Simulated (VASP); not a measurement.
**MoS2: single point with PBE**

MoS2, a slab with vacuum:

```xyz
3
Lattice="3.2794 0.0000 0.0000 -1.6397 2.8400 0.0000 0.0000 0.0000 30.5725" Properties=species:S:1:pos:R:3 pbc="T T T"
Mo    0.0000    1.8934    9.0000
S     1.6397    0.9467   10.5236
S     1.6397    0.9467    7.4764
```

This cell differs from its parent crystal: strain +3.0%.

```
Program                : VASP 6.6.1
Task                   : single point
Functional             : PBE
Potentials or basis    : VASP PAW PBE potentials, release 64 (Mo_sv, S)
Cutoff                 : 400 eV
k mesh                 : 12 × 12 × 1
Occupations            : fermi-dirac, width 0.02 eV
Spin                   : no spin polarisation
Dipole correction      : yes
Further INCAR settings : ALGO = Normal; EDIFF = 1e-06; NBANDS = 20; NELMDL = -8
```

The largest force is 0.165 eV/Å and the band gap on the k mesh is 0.95 eV (least direct gap 1.37 eV).

Forces in eV/Å, atoms in the order of the input:
```
Mo   0.000  0.000  0.000
S    0.000  0.000  0.165
S    0.000  0.000 -0.165
```

Levels at points of the mesh, in eV from the valence-band top:
```
           k point  band 9  band 10  band 11  band 12  band 13  band 14  band 15  band 16  band 17  band 18
(0.00, 0.00, 0.00)   -3.13    -2.04    -2.04    -1.74     0.00     2.24     2.24     2.58     2.58     5.03
(0.50, 0.00, 0.00)   -4.26    -3.54    -1.91    -1.56    -0.87     1.60     2.10     3.46     3.87     5.79
```

It took 2.7 min on 1 thread of Intel(R) Xeon(R) Processor (Emerald Rapids), with other jobs on the host, peak memory 0.33 GiB.

Caveat: the cell differs from its parent crystal (strain +3.0%).
